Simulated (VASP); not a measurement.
# CaGe3N (Pm) in VASP: further runs

The runs below take CaGe3N through single point, with PBE.

All numbers are computed with VASP 6.6.1; they aren't measurements. Logs are shortened: lines on timing, memory, paths and dates and some standing lists are left out, and cuts for length are marked.

## (1) The cell of the first run

Symmetry: Pm, No. 6, monoclinic system. Conventional cell: a = 4.983 Å, b = 3.929 Å, c = 5.237 Å, α = 90.00°, β = 99.20°, γ = 90.00°. Within 3.5 Å of Ca (site symmetry m) lie 2 N at 2.38 Å and 11 Ge at 3.19 to 3.43 Å. Within 2.5 Å of Ge (site symmetry m) lie 1 N at 1.85 Å. Within 4.0 Å of Ge (site symmetry m) lie 10 Ge at 2.63 to 3.93 Å and 3 Ca at 3.27 to 3.43 Å and 4 N at 3.63 to 3.72 Å. Ge (site symmetry m) has 1 N at 1.89 Å within 2.5 Å. Within 2.5 Å of N (site symmetry m) lie 2 Ge at 1.85 to 1.89 Å and 2 Ca at 2.38 Å.

The cell was generated, and may not be a known phase.

## (2) Single point, PBE

File INCAR:

```
PREC = Accurate
ENCUT = 520
EDIFF = 1E-6
ISMEAR = 0
SIGMA = 0.1
LREAL = F
LASPH = T
NELM = 60
ALGO = Normal
ISIF = 2
LWAVE = F
LCHARG = T
GGA = PE
LELF = T
LVHAR = T
NBANDS = 36
```

File KPOINTS:

```
Automatic mesh
0
Gamma
  4 4 4
```

File POSCAR:

```
CaGe3N
1.0
    4.9642154889      0.0000000000      0.4286708244
    0.0000000000      3.9293707880      0.0000000000
    0.3893598933      0.0000000000      5.2220731086
Ca Ge N
1 3 1
Direct
    0.5986549444      0.5000000000      0.5012517529
    0.0989953286      0.0000000000      0.6814297142
    0.1491097154      0.5000000000      1.0681117846
    0.5022494605      0.0000000000      0.0392961053
   -0.2767074689      0.0000000000     -0.2900893070
```

Potentials or basis: VASP PAW PBE potentials, release 64 (Ca_sv, Ge_d, N).

Run with:

```bash
> cat potpaw_PBE.64/Ca_sv/POTCAR potpaw_PBE.64/Ge_d/POTCAR potpaw_PBE.64/N/POTCAR > POTCAR
> mpirun -np 1 vasp_std > vasp.out
```

OUTCAR:

```text
PREC = Accurate
   ENCUT = 520
   EDIFF = 1E-6
   ISMEAR = 0
   LREAL = F
   LASPH = T
   NELM = 60
   ISIF = 2
   GGA = PE

 ion  position               nearest neighbor table
   1  0.599  0.500  0.501-   5 2.38   5 2.38
   2  0.099  0.000  0.681-   5 1.85   3 2.86   3 2.86
   3  0.149  0.500  0.068-   4 2.63   4 2.63   2 2.86   2 2.86
   4  0.502  0.000  0.039-   5 1.89   3 2.63   3 2.63
   5  0.723  0.000  0.710-   2 1.85   4 1.89   1 2.38   1 2.38

  LATTYP: Found a simple monoclinic cell.
 ALAT       =     4.9826894441
 B/A-ratio  =     0.7886043937
 C/A-ratio  =     1.0509521947
 COS(beta)  =    -0.1598722123

  Lattice vectors:

 A1 = (   4.9642154889,   0.0000000000,   0.4286708244)
 A2 = (   0.0000000000,  -3.9293707880,   0.0000000000)
 A3 = (  -0.3893598933,   0.0000000000,  -5.2220731086)

Analysis of symmetry for initial positions (statically):
=====================================================================
 Subroutine PRICEL returns:
 Original cell was already a primitive cell.

 Routine SETGRP: Setting up the symmetry group for a
 simple monoclinic supercell.

 Subroutine GETGRP returns: Found  2 space group operations
 (whereof  2 operations were pure point group operations)
 out of a pool of  4 trial point group operations.

The static configuration has the point symmetry C_1h.

Analysis of symmetry for dynamics (positions and initial velocities):
=====================================================================
 Subroutine PRICEL returns:
 Original cell was already a primitive cell.

 Routine SETGRP: Setting up the symmetry group for a
 simple monoclinic supercell.

 Subroutine GETGRP returns: Found  2 space group operations
 (whereof  2 operations were pure point group operations)
 out of a pool of  4 trial point group operations.

The dynamic configuration has the point symmetry C_1h.

 Subroutine INISYM returns: Found  2 space group operations
 (whereof  2 operations are pure point group operations),
 and found     1 'primitive' translations

----------------------------------------------------------------------------------------

                                     Primitive cell

  volume of cell :     101.2072

  direct lattice vectors                    reciprocal lattice vectors
     4.964215489  0.000000000  0.428670824     0.202747076  0.000000000 -0.015116904
     0.000000000  3.929370788  0.000000000     0.000000000  0.254493672  0.000000000
     0.389359893  0.000000000  5.222073109    -0.016643152  0.000000000  0.192735750

  length of vectors
     4.982689444  3.929370788  5.236568407     0.203309856  0.254493672  0.193453001

  position of ions in fractional coordinates (direct lattice)
     0.598654944  0.500000000  0.501251753
     0.098995329  0.000000000  0.681429714
     0.149109715  0.500000000  0.068111785
     0.502249461  0.000000000  0.039296105
     0.723292531  0.000000000  0.709910693

  ion indices of the primitive-cell ions
   primitive index   ion index
                 1           1
                 2           2
                 3           3
                 4           4
                 5           5

----------------------------------------------------------------------------------------

 KPOINTS: Automatic mesh

Automatic generation of k-mesh.
 Grid dimensions read from file:
 generate k-points for:    4    4    4

 Generating k-lattice:

  Cartesian coordinates                     Fractional coordinates (reciprocal lattice)
     0.050686769  0.000000000 -0.003779226     0.250000000  0.000000000  0.000000000
     0.000000000  0.063623418  0.000000000     0.000000000  0.250000000  0.000000000
    -0.004160788  0.000000000  0.048183937     0.000000000  0.000000000  0.250000000

  Length of vectors
     0.050827464  0.063623418  0.048363250

  Shift w.r.t. Gamma in fractional coordinates (k-lattice)
     0.000000000  0.000000000  0.000000000

 Subroutine IBZKPT returns following result:
 ===========================================

 Found     30 irreducible k-points:

 Following reciprocal coordinates:
            Coordinates               Weight
  0.000000  0.000000  0.000000      1.000000
  0.250000  0.000000  0.000000      2.000000
  0.500000  0.000000  0.000000      1.000000
  0.000000  0.250000  0.000000      2.000000
  0.250000  0.250000  0.000000      4.000000
  0.500000  0.250000  0.000000      2.000000
[... 16 lines left out ...]
  0.250000  0.000000  0.500000      2.000000
  0.500000  0.000000  0.500000      1.000000
 [... further k-points ...]
   k-points           NKPTS =     30   k-points in BZ     NKDIM =     30   number of bands    NBANDS=     36
   number of dos      NEDOS =    301   number of ions     NIONS =      5
   total plane-waves  NPLWV =  48000
   dimension x,y,z NGX =    40 NGY =   30 NGZ =   40
   dimension x,y,z NGXF=    80 NGYF=   60 NGZF=   80
   ions per type =               1   3   1
   NGX,Y,Z   is equivalent  to a cutoff of  13.35, 12.69, 12.70 a.u.
   NGXF,Y,Z  is equivalent  to a cutoff of  26.69, 25.39, 25.40 a.u.
 SYSTEM =  unknown system
   PREC   = accura    normal or accurate (medium, high low for compatibility)
   ISTART =      0    job   : 0-new  1-cont  2-samecut
   ICHARG =      2    charge: 1-file 2-atom 10-const
   ISPIN  =      1    spin polarized calculation?
   LNONCOLLINEAR =      F non collinear calculations
   LSORBIT =      F    spin-orbit coupling
   LASPH  =      T    aspherical Exc in radial PAW
   ENCUT  =  520.0 eV  38.22 Ry    6.18 a.u.   9.26  7.31  9.74*2*pi/ulx,y,z
   NELM   =     60;   NELMIN=  2; NELMDL= -5     # of ELM steps
   EDIFF  = 0.1E-05   stopping-criterion for ELM
   LREAL  =      F    real-space projection
   EDIFFG = 0.1E-04   stopping-criterion for IOM
   NSW    =      0    number of steps for IOM
   IBRION =     -1    ionic relax: 0-MD 1-quasi-New 2-CG
   NFREE  =      0    steps in history (QN), initial steepest desc. (CG)
   ISIF   =      2    stress and relaxation
   ISYM   =      2    0-nonsym 1-usesym 2-fastsym
   POTIM  = 0.5000    time-step for ionic-motion
   TEBEG  =    0.0;   TEEND  =   0.0 temperature during run
   PSTRESS=    0.0 pullay stress
   NELECT =      57.0000    total number of electrons
   NUPDOWN=      -1.0000    fix difference up-down
   EMIN   =  10.00;   EMAX   =-10.00  energy-range for DOS
   EFERMI =   0.00;   METHOD = LEGACY
   ISMEAR =     0;   SIGMA  =   0.10  broadening in eV -4-tet -1-fermi 0-gaus
   EFERMI_NEDOS =   21; number of points for ismear=-14 and -15
   IALGO  =     38    algorithm
   IMIX   =      4    mixing-type and parameters
     AMIX     =   0.40;   BMIX     =  1.00
     AMIX_MAG =   1.60;   BMIX_MAG =  1.00
  volume/ion in A,a.u.               =      20.24       136.60
  Fermi-wavevector in a.u.,A,eV,Ry     =   1.351956  2.554827 24.868537  1.827786
  Thomas-Fermi vector in A             =   2.479335
   LORBIT       =      0    0 simple, 1 ext, 2 COOP (PROOUT), +10 PAW based schemes
   GGA     = PE    functional components
   LHFCALC =     F    Hartree Fock is set to
   AEXX    =    0.0000 exact exchange contribution
   IVDW    =     0    specifies the selected vdW correction
   LEPSILON=     F    determine dielectric tensor
   LRPA    =     F    only Hartree local field effects (RPA)
 non-spin polarized calculation
 Gauss-broadening in eV      SIGMA  =   0.10
  energy-cutoff  :      520.00
  volume of cell :      101.21
 maximum number of plane-waves:      2758
 NGX is ok and might be reduce to    40

 number of electron      57.0000023 magnetization

 Free energy of the ion-electron system (eV)
  ---------------------------------------------------
  ext. energy  EPLUGINS =         0.00000000
  ---------------------------------------------------
  free energy    TOTEN  =       -24.73165079 eV

  energy without entropy =      -24.71791391  energy(sigma->0) =      -24.72478235

 E-fermi :   4.2115     XC(G=0): -10.0185

 val. band max:        4.1910601155   @ k =   0.2500   0.2500   0.2500
 cond. band min:       4.2138909933   @ k =   0.5000   0.2500   0.2500
 fundamental gap:      0.0228308778
 Fermi energy:         4.2114746589

 k-point     1 :       0.0000    0.0000    0.0000
  band No.  band energies     occupation
      1     -35.9235      2.00000
      2     -20.0692      2.00000
      3     -20.0542      2.00000
      4     -20.0289      2.00000
      5     -20.0273      2.00000
      6     -20.0151      2.00000
[... 28 lines left out ...]
     35       8.9299      0.00000
     36       9.4677      0.00000

 k-point     2 :       0.2500    0.0000    0.0000
  band No.  band energies     occupation
      1     -35.9234      2.00000
      2     -20.0671      2.00000
      3     -20.0533      2.00000
      4     -20.0351      2.00000
      5     -20.0284      2.00000
      6     -20.0105      2.00000
[... 28 lines left out ...]
     35       8.9655      0.00000
     36       9.5957      0.00000

 k-point     3 :       0.5000    0.0000    0.0000
  band No.  band energies     occupation
      1     -35.9233      2.00000
      2     -20.0640      2.00000
      3     -20.0524      2.00000
      4     -20.0415      2.00000
      5     -20.0279      2.00000
      6     -20.0096      2.00000
[... 28 lines left out ...]
     35       8.9393      0.00000
     36      10.0031      0.00000

 k-point     4 :       0.0000    0.2500    0.0000
  band No.  band energies     occupation
      1     -35.9204      2.00000
      2     -20.0691      2.00000
      3     -20.0482      2.00000
      4     -20.0257      2.00000
      5     -20.0237      2.00000
      6     -20.0134      2.00000
[... 28 lines left out ...]
     35       9.0867      0.00000
     36       9.4455      0.00000

 k-point     5 :       0.2500    0.2500    0.0000
  band No.  band energies     occupation
      1     -35.9203      2.00000
      2     -20.0668      2.00000
      3     -20.0480      2.00000
      4     -20.0312      2.00000
      5     -20.0252      2.00000
      6     -20.0077      2.00000
[... 655 lines left out ...]
 k-point    22 :       0.0000    0.0000    0.5000
  band No.  band energies     occupation
      1     -35.9234      2.00000
      2     -20.0703      2.00000
      3     -20.0542      2.00000
      4     -20.0269      2.00000
      5     -20.0268      2.00000
      6     -20.0126      2.00000
[... 28 lines left out ...]
     35       9.0256      0.00000
     36       9.8291      0.00000

 k-point    23 :       0.2500    0.0000    0.5000
  band No.  band energies     occupation
      1     -35.9233      2.00000
      2     -20.0674      2.00000
      3     -20.0534      2.00000
      4     -20.0330      2.00000
      5     -20.0264      2.00000
      6     -20.0109      2.00000
[... 28 lines left out ...]
     35       8.7260      0.00000
     36       9.4149      0.00000

 k-point    24 :       0.5000    0.0000    0.5000
  band No.  band energies     occupation
      1     -35.9232      2.00000
      2     -20.0636      2.00000
      3     -20.0526      2.00000
      4     -20.0389      2.00000
      5     -20.0259      2.00000
      6     -20.0106      2.00000
[... 28 lines left out ...]
     35       8.4068      0.00000
     36       8.9538      0.00000

 [... further k-points ...]
[... 5 lines left out ...]
  --------------------------------------------------------------------------------------
  -------------------------------------------------------------------------------------
  Total       -0.1168407      0.0723390     -0.0286269      0.0000000      0.0000000      0.1132726
  in kB       -1.8496655      1.1451739     -0.4531825      0.0000000      0.0000000      1.7931806
  external PRESSURE =      -0.3858914 kB  Pullay stress =       0.0000000 kB

 VOLUME and BASIS-vectors are now :
 -----------------------------------------------------------------------------
  energy-cutoff  :      520.00
  volume of cell :      101.21
      direct lattice vectors                 reciprocal lattice vectors
     4.964215489  0.000000000  0.428670824     0.202747076  0.000000000 -0.015116904
     0.000000000  3.929370788  0.000000000     0.000000000  0.254493672  0.000000000
     0.389359893  0.000000000  5.222073109    -0.016643152  0.000000000  0.192735750

 POSITION                                       TOTAL-FORCE (eV/Angst)
 -----------------------------------------------------------------------------------
      3.16702      1.96469      2.87420        -0.023377      0.000000     -0.018558
      0.75676      0.00000      3.60091        -0.013031      0.000000     -0.004365
      0.76673      1.96469      0.41960        -0.010493      0.000000     -0.011471
      2.50857      0.00000      0.42051         0.009810      0.000000     -0.019526
      3.86699      0.00000      4.01726         0.037090      0.000000      0.053918
 -----------------------------------------------------------------------------------
    total drift:                               -0.000887     -0.000000     -0.001698

  FREE ENERGIE OF THE ION-ELECTRON SYSTEM (eV)
  ---------------------------------------------------
  free  energy   TOTEN  =       -24.7316507913 eV

  energy  without entropy=      -24.7179139052  energy(sigma->0) =      -24.72478235
```

It took 2.2 min on 1 thread of Intel Xeon Platinum 8259CL at 2.50GHz (Skylake/Cascade Lake), shared host; peak memory 0.27 GiB.

Results:

```
Free energy            : -24.7317 eV
Pressure               : 0.0 GPa
Largest force          : 0.065 eV/Å
Band gap on the k mesh : zero (an odd number of electrons rules out a gap without spin polarisation)
```

Forces in eV/Å, atoms in the order of the input:
```
Ca  -0.023  0.000 -0.019
Ge  -0.013  0.000 -0.004
Ge  -0.010  0.000 -0.011
Ge   0.010  0.000 -0.020
N    0.037  0.000  0.054
```

Levels at points of the mesh, in eV from the Fermi level:
```csv
k point,band 25,band 26,band 27,band 28,band 29,band 30,band 31,band 32,band 33,band 34
"(0.00, 0.00, 0.00)",-3.55,-2.89,-1.09,-0.20,-0.13,1.93,2.82,3.30,4.37,4.38
"(0.50, 0.00, 0.00)",-2.55,-2.26,-1.72,-0.82,1.16,1.45,2.65,3.53,4.44,4.53
"(0.00, 0.50, 0.00)",-2.95,-2.89,-1.64,-0.72,-0.15,0.82,1.95,2.61,3.06,4.00
"(0.50, 0.50, 0.00)",-3.82,-1.63,-1.36,-1.30,-0.65,0.98,1.38,2.80,3.91,5.06
"(0.00, 0.00, 0.50)",-2.94,-2.86,-0.17,0.05,1.05,1.76,2.16,3.52,4.21,4.70
"(0.50, 0.00, 0.50)",-2.26,-2.01,-0.41,0.46,0.90,1.64,2.42,3.17,3.60,3.72
"(0.00, 0.50, 0.50)",-3.88,-2.73,-1.69,-0.74,-0.65,1.79,2.19,3.66,4.37,4.80
"(0.50, 0.50, 0.50)",-4.00,-2.11,-1.57,-1.42,-0.34,2.18,3.96,4.07,4.08,4.45
```

Caveat: the k points lie up to 0.40 Å⁻¹ apart, too coarse for converged energies and pressures of a metal; an odd number of electrons without spin polarisation forces a metal; a magnetic or distorted state may lie lower.

## (3) Single point, PBE

This run uses another cell than the first one, of 17.12 Å³/atom.

File INCAR:

```
SYSTEM = CaGe3N
PREC = Accurate
ENCUT = 520
EDIFF = 1E-6
ISMEAR = 0
SIGMA = 0.1
LREAL = .FALSE.
LASPH = .TRUE.
NELM = 100
ALGO = Normal
ISIF = 2
LWAVE = .FALSE.
LCHARG = .FALSE.
GGA = PE
NBANDS = 36
```

File KPOINTS:

```
regular mesh
0
G
  4 4 4
  0 0 0
```

File POSCAR:

```
CaGe3N
1.0
    4.4081710800      0.0000000000      0.0000000000
    0.0000000000      4.4020166800      0.0000000000
   -0.0350984500      0.0000000000      4.4103801400
Ca Ge N
1 3 1
Direct
    0.4983771100      0.5000000000      0.5016102200
    0.0409082400      0.0000000000      0.5002214300
    0.0029758900      0.5000000000      0.9690034400
    0.5160099900      0.0000000000      0.0290563200
    0.0140307500      0.0000000000      0.0001086400
```

Potentials or basis: VASP PAW PBE potentials, release 64 (Ca_sv, Ge_d, N).

Run with:

```bash
> cat potpaw_PBE.64/Ca_sv/POTCAR potpaw_PBE.64/Ge_d/POTCAR potpaw_PBE.64/N/POTCAR > POTCAR
> mpirun -np 1 vasp_std > vasp.out
```

Wall time 1.8 min (1 thread of Intel Xeon Platinum 8259CL at 2.50GHz (Skylake/Cascade Lake), shared host); peak memory 0.25 GiB.

The run converged. Its results:

- Free energy: -21.6014 eV
- Pressure: 5.8 GPa
- Largest force: 0.536 eV/Å
- Band gap on the k mesh: zero (an odd number of electrons rules out a gap without spin polarisation)

Forces in eV/Å, atoms in the order of the input:
```
Ca   0.534  0.000 -0.054
Ge  -0.320  0.000  0.016
Ge  -0.146  0.000  0.138
Ge   0.109  0.000 -0.120
N   -0.175  0.000  0.020
```

Stress tensor (GPa, compression positive):
```
 5.78  0.00 -0.48
 0.00  5.80  0.00
-0.48  0.00  5.84
```

Levels at points of the mesh, in eV from the Fermi level:
```
           k point  band 26  band 27  band 28  band 29  band 30  band 31  band 32  band 33
(0.00, 0.00, 0.00)    -5.65     0.95     0.95     0.99     1.92     1.93     2.06     3.12
(0.50, 0.00, 0.00)    -1.37    -1.09    -0.24    -0.13     0.54     0.58     0.76     3.49
(0.00, 0.50, 0.00)    -1.37    -1.12    -0.27    -0.05     0.50     0.62     0.76     3.51
(0.50, 0.50, 0.00)    -1.09    -1.08    -0.20    -0.16     0.87     0.89     2.79     3.49
(0.00, 0.00, 0.50)    -1.39    -1.10    -0.30    -0.13     0.58     0.59     0.76     3.53
(0.50, 0.00, 0.50)    -0.88    -0.84    -0.42    -0.40     0.85     0.97     2.72     3.65
(0.00, 0.50, 0.50)    -1.02    -0.92    -0.34    -0.26     0.88     0.92     2.75     3.55
(0.50, 0.50, 0.50)    -3.52    -0.04     0.02     0.03     2.00     2.01     4.45     4.52
```

Caveat: the cell stands under pressure; an odd number of electrons without spin polarisation forces a metal; a magnetic or distorted state may lie lower.

The gap in the log of VASP goes by the Fermi energy; the results here count the filled bands.